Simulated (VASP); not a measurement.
# TaN (P-6m2) in VASP: notebook, part 2 of 2

VASP 6.6.1. Earlier steps stand in the parts before.

**5. Single point, r2SCAN (9.48 Å³/atom)**

Contents of POSCAR:

```
TaN
1.0
    2.8062221901      0.0000000000      0.0000000000
   -1.4031110951      2.4302597053      0.0000000000
    0.0000000000      0.0000000000      2.7789757753
Ta N
1 1
Direct
    0.3333333333      0.6666666667      0.5000000000
    0.0000000000      0.0000000000      0.0000000000
```

Contents of INCAR.step1:

```
SYSTEM = TaN
PREC = Accurate
ENCUT = 520
ISMEAR = 0
SIGMA = 0.1
LREAL = .FALSE.
LASPH = .TRUE.
NELM = 60
NBANDS = 15
GGA = PE
ALGO = Normal
EDIFF = 1E-4
LWAVE = .TRUE.
LCHARG = .FALSE.
```

Contents of INCAR.step2:

```
SYSTEM = TaN
PREC = Accurate
ENCUT = 520
EDIFF = 1E-6
ISMEAR = 0
SIGMA = 0.1
LREAL = .FALSE.
LASPH = .TRUE.
NELM = 60
ALGO = Normal
ISIF = 2
LWAVE = .FALSE.
LCHARG = .FALSE.
METAGGA = R2SCAN
LMIXTAU = .TRUE.
NBANDS = 15
ISTART = 1
```

Contents of KPOINTS:

```
regular mesh
0
G
  18 18 14
  0 0 0
```

Launch:

```
$ cat potpaw_PBE.64/Ta_pv/POTCAR potpaw_PBE.64/N/POTCAR > POTCAR
$ cp INCAR.step1 INCAR
$ mpirun -np 1 vasp_std > vasp.out
$ cp INCAR.step2 INCAR
$ mpirun -np 1 vasp_std > vasp.out
```

Wall time 3.2 min (1 thread of Intel Xeon Platinum 8375C at 2.90GHz (Ice Lake), shared host); peak memory 0.22 GiB.

It converged, with:

- Free energy: -59.9238 eV
- Pressure: 63.0 GPa
- Band gap on the k mesh: zero (bands 8 and 9 overlap by 0.30 eV)

Stress tensor (GPa, compression positive):
```
62.90  0.00  0.00
 0.00 62.90  0.00
 0.00  0.00 63.26
```

Levels at points of the mesh, in eV from the Fermi level:
```csv
k point,band 6,band 7,band 8,band 9,band 10,band 11
"(0.00, 0.00, 0.00)",-5.33,-5.03,-3.30,3.64,4.39,4.39
"(0.50, 0.00, 0.00)",-6.22,-4.16,-3.55,3.75,5.11,6.33
"(0.00, 0.00, 0.50)",-4.35,-4.35,-0.11,-0.11,2.67,4.13
"(0.50, 0.00, 0.50)",-6.93,-6.65,-0.17,5.52,6.66,7.32
```

Caveat: the cell stands under pressure; the PAW data sets were made with another functional, which shifts forces and pressure a little; spin-orbit coupling is left out, which moves the levels of the heavy elements.

**6. Single point, r2SCAN (9.80 Å³/atom)**

Contents of POSCAR:

```
TaN
1.0
    2.8398094918      0.0000000000      0.0000000000
   -1.4199047459      2.4593471618      0.0000000000
    0.0000000000      0.0000000000      2.8061389842
Ta N
1 1
Direct
    0.3333333333      0.6666666667      0.5000000000
    0.0000000000      0.0000000000      0.0000000000
```

Contents of INCAR.step1:

```
SYSTEM = TaN
PREC     = Accurate       ! precision mode
ENCUT    = 520            ! plane-wave cutoff, eV
ISMEAR   = 0              ! smearing method
SIGMA    = 0.1            ! smearing width, eV
LREAL    = .FALSE.        ! projectors in reciprocal space
LASPH    = .TRUE.         ! aspherical terms in the spheres
NELM     = 60             ! most SCF steps
NBANDS   = 15             ! bands
GGA      = PE             ! functional
ALGO     = Normal         ! electronic algorithm
EDIFF    = 1E-4           ! SCF threshold, eV
LWAVE    = .TRUE.         ! write WAVECAR
LCHARG   = .FALSE.        ! write CHGCAR
```

Contents of INCAR.step2:

```
SYSTEM = TaN
PREC     = Accurate       ! precision mode
ENCUT    = 520            ! plane-wave cutoff, eV
EDIFF    = 1E-6           ! SCF threshold, eV
ISMEAR   = 0              ! smearing method
SIGMA    = 0.1            ! smearing width, eV
LREAL    = .FALSE.        ! projectors in reciprocal space
LASPH    = .TRUE.         ! aspherical terms in the spheres
NELM     = 60             ! most SCF steps
ALGO     = Normal         ! electronic algorithm
ISIF     = 2              ! what is computed and relaxed
LWAVE    = .FALSE.        ! write WAVECAR
LCHARG   = .TRUE.         ! write CHGCAR
METAGGA  = R2SCAN         ! meta-GGA
LMIXTAU  = .TRUE.       
LELF     = .TRUE.         ! ELF
LVHAR    = .TRUE.       
NBANDS   = 15             ! bands
ISTART   = 1
```

Contents of KPOINTS:

```
Automatic mesh
0
G
  18 18 14
  0 0 0
```

Potentials or basis: VASP PAW PBE potentials, release 64 (Ta_pv, N).

Launch:

```
$ cat potpaw_PBE.64/Ta_pv/POTCAR potpaw_PBE.64/N/POTCAR > POTCAR
$ cp INCAR.step1 INCAR
$ mpirun -np 1 vasp_std > vasp.out
$ cp INCAR.step2 INCAR
$ mpirun -np 1 vasp_std > vasp.out
```

It took 3.4 min on 1 thread of Intel Xeon Platinum 8375C at 2.90GHz (Ice Lake), shared host; peak memory 0.22 GiB.

Results (log left out):

```yaml
Free_energy: -60.1390 eV
Pressure: 43.8 GPa
Band_gap_on_the_k_mesh: zero (bands 8 and 9 overlap by 0.29 eV)
```

Stress tensor (GPa, compression positive):
```
43.69  0.00  0.00
 0.00 43.69  0.00
 0.00  0.00 44.02
```

Levels at points of the mesh, in eV from the Fermi level:
```
           k point  band 6  band 7  band 8  band 9  band 10  band 11
(0.00, 0.00, 0.00)   -5.20   -4.86   -3.27    3.33     4.21     4.21
(0.50, 0.00, 0.00)   -6.01   -4.01   -3.52    3.60     4.85     6.12
(0.00, 0.00, 0.50)   -4.25   -4.25   -0.10   -0.10     2.59     4.00
(0.50, 0.00, 0.50)   -6.82   -6.46   -0.28    5.23     6.34     6.98
```

Caveat: the cell stands under pressure; the PAW data sets were made with another functional, which shifts forces and pressure a little; spin-orbit coupling is left out, which moves the levels of the heavy elements.

**7. The runs side by side**

| potentials or basis | cell | k mesh | cutoff (eV) | smearing | gap on the mesh (eV) | pressure (GPa) |
| --- | --- | --- | --- | --- | --- | --- |
| VASP PAW PBE potentials, release 64 (Ta_pv, N) | a = 5.769, b = 5.872, c = 5.872 Å, angles 120.0, 90.0, 90.0°, 16 atoms, atomic positions A | 6 × 6 × 6 | 520 | gaussian 0.1 eV | none | 1.6 |
| VASP PAW PBE potentials, release 64 (Ta_sv_GW, N) | a = 2.936, b = 2.936, c = 5.769 Å, angles 90.0, 90.0, 120.0°, 4 atoms, atomic positions B | 12 × 12 × 6 | 770 | gaussian 0.15 eV | none | 0.0 |
| VASP PAW PBE potentials, release 64 (Ta_pv, N) | a = 2.936, b = 2.936, c = 2.885 Å, angles 90.0, 90.0, 120.0°, 2 atoms, atomic positions C | 24 × 24 × 20 | 520 | gaussian 0.15 eV | none | 1.6 |
| VASP PAW PBE potentials, release 64 (Ta_pv, N) | a = 2.806, b = 2.806, c = 2.779 Å, angles 90.0, 90.0, 120.0°, 2 atoms, atomic positions C | 18 × 18 × 14 | 520 | gaussian 0.1 eV | none | 63.0 |
| VASP PAW PBE potentials, release 64 (Ta_pv, N) | a = 2.840, b = 2.840, c = 2.806 Å, angles 90.0, 90.0, 120.0°, 2 atoms, atomic positions C | 18 × 18 × 14 | 520 | gaussian 0.1 eV | none | 43.8 |

Alike in all rows: task single point; level r2SCAN; no spin polarisation.

Caveats: the PAW data sets were made with another functional, which shifts forces and pressure a little; spin-orbit coupling is left out, which moves the levels of the heavy elements; the cell stands under pressure (at least some runs).

Absolute energies hang on the potentials; compare differences alone.
